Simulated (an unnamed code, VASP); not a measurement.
Two plane-wave programs on Ta3HN3

```
Ta N H
1.0
     3.12282    0.00000    0.00000
     0.00000    3.12282    0.00000
     0.00000    0.00000   21.59084
Ta N H
3 3 1
Direct
  0.00000 0.00000 0.18526
  0.50000 0.50000 0.28904
  0.00000 0.00000 0.38324
  0.50000 0.50000 0.18526
  0.00000 0.00000 0.28439
  0.50000 0.50000 0.39789
  0.75000 0.75000 0.48358
```

Alike in both runs: task single point; functional PBE; k mesh 9 × 9 × 1; occupations gaussian, width 0.1 eV; collinear spin.

|  | VASP | unnamed code |
| --- | --- | --- |
| version | VASP 6.6.1 | unnamed code |
| potentials or method | VASP PAW PBE potentials, release 64 (Ta_pv, N, H) | scalar-relativistic, plane waves, PAW |
| plane-wave cutoff (eV) | 520 | 420 |
| valence electrons in the cell | 49 | 55 |

```tsv
	VASP	unnamed code	unnamed code less VASP
gap on the k mesh at the Fermi level (eV)	none	none	-
rms of the force components (eV/Å)	1.064	1.065	+0.0011
net moment per atom (μB)	0.00	0.00	0.000
work function, face that differs most (eV)	6.20	6.21	+0.007
```

A gap of «none» marks a metal or a gap that the smearing closes. VASP's potentials hold 49 valence electrons a cell and the unnamed code's 55, so a difference there can come from the potentials and not from the codes. The unnamed code's warnings: seeded moment not kept.

Spin-orbit coupling is off throughout.

Cost of the runs:

- unnamed code: 85 s of wall time on 1 thread of an Arm Neoverse V2, started by `dft run input.yaml --threads 1 --pin off --max-ram 3072MiB --backend cpu --events-out ev --progress --plain --runs-dir out`.

Each run was timed once on a shared host, so it is rough. A run may also have computed things that aren't shown. The unnamed code was a development build. These times show the scale of the cost.
